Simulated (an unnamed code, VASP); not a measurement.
## Ag2Rh: VASP beside the unnamed code

```
Ag Rh
1.0
     3.07103    0.00000    0.00000
    -1.53551    2.65959    0.00000
     0.00000    0.00000   11.94504
Ag Rh
4 2
Direct
  0.33333 0.66667 0.62750
  0.66667 0.33333 0.12750
  0.33333 0.66667 0.87250
  0.66667 0.33333 0.37250
  0.33333 0.66667 0.25000
  0.66667 0.33333 0.75000
```

Alike in both runs: task single point; functional PBE; k mesh 6 × 6 × 2; occupations gaussian, width 0.1 eV; no spin polarisation.

```csv
,VASP,unnamed code
version,VASP 6.6.1,unnamed code
potentials or method,"VASP PAW PBE potentials, release 64 (Ag, Rh_pv)","scalar-relativistic, plane waves, PAW"
plane-wave cutoff (eV),520,420
valence electrons in the cell,74,110
```

```csv
,VASP,unnamed code,unnamed code less VASP
gap on the k mesh at the Fermi level (eV),none,none,-
rms of the force components (eV/Å),4.471,4.474,+0.0031
```

Atom by atom the forces differ by 0.003 eV/Å (rms over components). A gap of «none» marks a metal or a gap that the smearing closes. With one functional, cell and mesh, what is left measures potentials, basis and numerics. VASP's potentials hold 74 valence electrons a cell and the unnamed code's 110, so a difference there can come from the potentials and not from the codes.

The k mesh is coarse, so the values compare programs but aren't converged.

How long it took:

|  | VASP | unnamed code |
| --- | --- | --- |
| wall time | not given | 5.1 s |
| run on | 1 core | 1 thread |
| processor | Intel Xeon Platinum 8259CL (Skylake/Cascade Lake) | Arm Neoverse V2 |
| launch command | `mpirun -np 1 vasp_std > vasp.out` | `dft run input.yaml --threads 1 --pin off --max-ram 2560MiB --backend cpu --events-out ev --progress --plain --runs-dir out` |

Each run was timed once on a host shared with other jobs, which can slow it. A run may also have computed things that aren't shown. The unnamed code was a development build. These times show the scale of the cost.
